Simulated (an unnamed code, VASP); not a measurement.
One calculation of O, two programs

```
CELL_PARAMETERS angstrom
12.00000 0.00000 0.00000
0.00000 12.30000 0.00000
0.00000 0.00000 12.60000
ATOMIC_POSITIONS crystal
O 0.50000 0.50000 0.45198
O 0.50000 0.50000 0.54802
```

Alike in both runs: functional PBEsol; k mesh 1 × 1 × 1; occupations fermi-dirac, width 0.01 eV; collinear spin.

The unnamed code relaxed the structure, and its values are those at the end. VASP's run is a single point on that final structure, the one shown.

|  | VASP | unnamed code |
| --- | --- | --- |
| version | VASP 6.6.1 | unnamed code |
| potentials or method | VASP PAW PBE potentials, release 64 (O_h) | plane waves (420 eV) with PAW, scalar-relativistic |
| plane-wave cutoff (eV) | 1000 | 420 |
| valence electrons in the cell | 12 | 12 |

```tsv
	VASP	unnamed code	unnamed code less VASP
rms of the force components (eV/Å)	0.115	0.003	-0.1128
net moment per atom (μB)	1.00	1.00	0.000
size of the moment on the site where the two differ most (μB)	0.62	0.55	-0.068
```

VASP's potentials were made for PBE, not for PBEsol, and the unnamed code warns of the same on its side. Site moments also hang on the region over which each program counts them. The unnamed code's warnings: end state compared.
